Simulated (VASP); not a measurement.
# Ta2N: single point with r2SCAN+rVV10

The system is Ta2N.

```xyz
9
Lattice="5.2966 0.0000 0.0000 -2.6483 4.5870 0.0000 0.0000 0.0000 4.9392" Properties=species:S:1:pos:R:3 pbc="T T T"
Ta    1.7647    3.0566    3.7223
Ta   -0.8836    1.5304    3.7223
Ta    1.7671    0.0000    3.7223
Ta    0.8836    1.5304    1.2169
Ta   -1.7647    3.0566    1.2169
Ta    3.5294    0.0000    1.2169
N     2.6483    1.5290    2.4696
N     0.0000    3.0580    2.4696
N     0.0000    0.0000    0.0000
```

* Program: VASP 6.6.1
* Task: single point
* Functional: r2SCAN
* Dispersion: rVV10
* Potentials or basis: VASP PAW PBE potentials, release 64 (Ta_pv, N)
* Cutoff: 660 eV
* k mesh: 6 × 6 × 4
* Occupations: gaussian, width 0.1 eV
* Spin: no spin polarisation
* Dipole correction: no
* Further INCAR settings: ALGO = Normal; EDIFF = 1e-06; NBANDS = 50

```
Pressure               : -1.4 GPa
Largest force          : 0.031 eV/Å
Band gap on the k mesh : zero (an odd number of electrons rules out a gap without spin polarisation)
```

Forces in eV/Å, atoms in the order of the input:
```
Ta   0.012  0.020  0.021
Ta   0.012 -0.020  0.021
Ta  -0.023  0.000  0.021
Ta  -0.012 -0.020 -0.021
Ta  -0.012  0.020 -0.021
Ta   0.023  0.000 -0.021
N    0.000  0.000  0.000
N    0.000  0.000  0.000
N    0.000  0.000  0.000
```

Stress tensor (GPa, compression positive):
```
-1.20  0.00  0.00
 0.00 -1.20  0.00
 0.00  0.00 -1.78
```

Levels at points of the mesh, in eV from the Fermi level:
| k point | band 39 | band 40 | band 41 | band 42 | band 43 | band 44 |
| --- | --- | --- | --- | --- | --- | --- |
| (0.00, 0.00, 0.00) | -0.49 | -0.49 | -0.39 | 0.01 | 0.01 | 0.86 |
| (0.50, 0.00, 0.00) | -1.52 | 0.41 | 0.67 | 1.07 | 1.12 | 1.94 |
| (0.00, 0.00, 0.50) | -1.45 | -1.45 | -0.90 | 0.72 | 0.72 | 1.03 |
| (0.50, 0.00, 0.50) | -1.22 | -0.81 | -0.15 | 0.22 | 0.25 | 0.66 |

It took 18 min on 1 thread of Oxide Virtual Turin-like Processor (shared host), peak memory 0.73 GiB.

Caveat: the PAW data sets were made with another functional, which shifts forces and pressure a little; spin-orbit coupling is left out, which moves the levels of the heavy elements.
